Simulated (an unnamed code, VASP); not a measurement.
# Two plane-wave programs on Ga2Sb2CO

Contents of INCAR:

```
SYSTEM = Ga2Sb2CO
PREC = Accurate ; ENCUT = 520
EDIFF = 1E-6 ; ISMEAR = 0
SIGMA = 0.1 ; LREAL = .FALSE.
LASPH = .TRUE. ; NELM = 120
ALGO = Normal ; ISIF = 2
LWAVE = .FALSE. ; LCHARG = .TRUE.
LDIPOL = .TRUE. ; IDIPOL = 3
DIPOL = 0.5 0.5 0.361 ; GGA = PE
IVDW = 12 ; LELF = .TRUE.
LVHAR = .TRUE. ; LVACPOTAV = .TRUE.
NBANDS = 42 ; GGA_COMPAT = .FALSE.
NELMDL = -8
```

Contents of KPOINTS:

```
regular mesh
0
G
  6 6 1
  0 0 0
```

POSCAR

```
Ga2Sb2CO
1.0
    4.3343814621      0.0000000000      0.0000000000
   -2.1671907311      3.7536844559      0.0000000000
    0.0000000000      0.0000000000     23.3197422777
Sb Ga O C
2 2 1 1
Direct
    0.0000000000      0.0000000000      0.1715284823
    0.3333333333      0.6666666667      0.3301590654
    0.3333333333      0.6666666667      0.2094685204
    0.6666666667      0.3333333333      0.3632005095
    0.8888888889      0.7777777778      0.5218643557
    0.8888888889      0.7777777778      0.5711787943
```

Input for the unnamed code:

```yaml
crystal:
  lattice:
    - [4.3343814621, 0.0, 0.0]
    - [-2.1671907311, 3.7536844559, 0.0]
    - [0.0, 0.0, 23.3197422777]
  atoms:
    - { symbol: Sb, position: [0.0, 0.0, 0.1715284823] }
    - { symbol: Ga, position: [0.3333333333, 0.6666666667, 0.2094685204] }
    - { symbol: Sb, position: [0.3333333333, 0.6666666667, 0.3301590654] }
    - { symbol: Ga, position: [0.6666666667, 0.3333333333, 0.3632005095] }
    - { symbol: O, position: [0.8888888889, 0.7777777778, 0.5218643557] }
    - { symbol: C, position: [0.8888888889, 0.7777777778, 0.5711787943] }
basis:
  ecutwfc: 420
kpoints:
  mp_grid: { grid: [6, 6, 1] }
hamiltonian:
  xc: pbe
  pseudopotentials: { kind: paw, paw: { folder: soft_1 } }
  dispersion: d3bj
scf:
  occupations: { method: gaussian, width: 0.1 }
output:
  forces: true
  eigenvalues: true
  write_density: true
  write_potential: true
  elf: true
  volumetric_format: npy
efield:
  axis: 3
  dipole_correction: true
  ramp_width: 0.04
```

Alike in both runs: task single point; functional PBE; dispersion D3(BJ); k mesh 6 × 6 × 1; occupations gaussian, width 0.1 eV; no spin polarisation.

|  | VASP | unnamed code |
| --- | --- | --- |
| version | VASP 6.6.1 | unnamed code |
| potentials or method | VASP PAW PBE potentials, release 64 (Sb_d_GW, Ga_d, O, C) | scalar-relativistic, plane waves, PAW |
| plane-wave cutoff (eV) | 520 | 420 |
| valence electrons in the cell | 66 | 66 |

```csv
,VASP,unnamed code,unnamed code less VASP
gap on the k mesh at the Fermi level (eV),0.04,0.04,0.000
least direct gap on the mesh (eV),0.14,0.14,+0.005
rms of the force components (eV/Å),0.239,0.507,+0.2674
```

One of these differences is far larger than is usual between the two programs; its cause wasn't traced. The unnamed code's warnings: xc potential rough in thin density.

Neither program's run includes spin-orbit coupling. Noted on VASP's run: the standard files for N, O and F lose accuracy on very short bonds.

Run times:

- unnamed code: 27 s of wall time on 1 thread of an Arm Neoverse V2, started by `dft run input.yaml --threads 1 --pin off --max-ram 3072MiB --backend cpu --events-out ev --progress --plain --runs-dir out`.

Each time is that of a single run on a host shared with other jobs, which can slow it. A run may also have computed things that aren't shown. The unnamed code was a development build. These times show the scale of the cost.
